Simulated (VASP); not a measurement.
Write the native input for VASP 6.6.1 that does the following.

| Item | Value |
| --- | --- |
| Task | single point |
| Functional | PBE |
| Potentials or basis | VASP PAW PBE potentials, release 64 (Ti_sv, N) |
| Cutoff | 520 eV |
| k mesh | 9 × 9 × 1 |
| Occupations | gaussian, width 0.1 eV |
| Spin | collinear spin, ferromagnetic start |
| Starting moments | [0.0, 0.0, 0.0, 0.0, 3.0] μB |
| Dipole correction | yes |
| Further INCAR settings | ALGO = Normal; EDIFF = 1e-06; NBANDS = 38; NELMDL = -8 |

The structure of Ti4N lies in POSCAR:

```
Ti4N
1.0
    2.9381632083      0.0000000000      0.0000000000
   -1.4690816042      2.5445239789      0.0000000000
    0.0000000000      0.0000000000     23.9042081460
Ti N
4 1
Direct
    0.6666666667      0.3333333333      0.1673345536
    0.3333333333      0.6666666667      0.2646074980
    0.6666666667      0.3333333333      0.3656904065
    0.3333333333      0.6666666667      0.4561627007
    1.0000000000      0.0000000000      0.5594917876
```

The input as run:

INCAR

```
SYSTEM = Ti4N
PREC = Accurate
ENCUT = 520
EDIFF = 1E-6
ISMEAR = 0
SIGMA = 0.1
LREAL = .False.
LASPH = .True.
NELM = 200
ALGO = Normal
ISIF = 2
LWAVE = .False.
LCHARG = .True.
ISPIN = 2
MAGMOM = 0 0 0 0 3
LORBIT = 11
LMAXMIX = 4
LDIPOL = .True.
IDIPOL = 3
DIPOL = 0.5 0.5 0.363
GGA = PE
LELF = .True.
LVHAR = .True.
LVACPOTAV = .True.
NBANDS = 38
GGA_COMPAT = .False.
NELMDL = -8
```

KPOINTS

```
Automatic mesh
0
Gamma
  9 9 1
  0 0 0
```

Potentials or basis: VASP PAW PBE potentials, release 64 (Ti_sv, N).

Run with:

```sh
$ cat potpaw_PBE.64/Ti_sv/POTCAR potpaw_PBE.64/N/POTCAR > POTCAR
$ mpirun -np 1 vasp_std > vasp.out
```

Results of the run:

| Quantity | Value |
| --- | --- |
| Largest force | 2.216 eV/Å |
| Net moment | 0.85 μB per cell |
| Site moments | Ti -0.59, +0.05, +0.03, -0.37; N +1.52 μB |
| Valence electrons inside the program's atomic spheres | Ti 10.19, 10.22, 10.27, 10.18; N 3.29 |

Run time: 11 min on 1 thread of Oxide Virtual Turin-like Processor, on a shared host, peak memory 0.42 GiB.
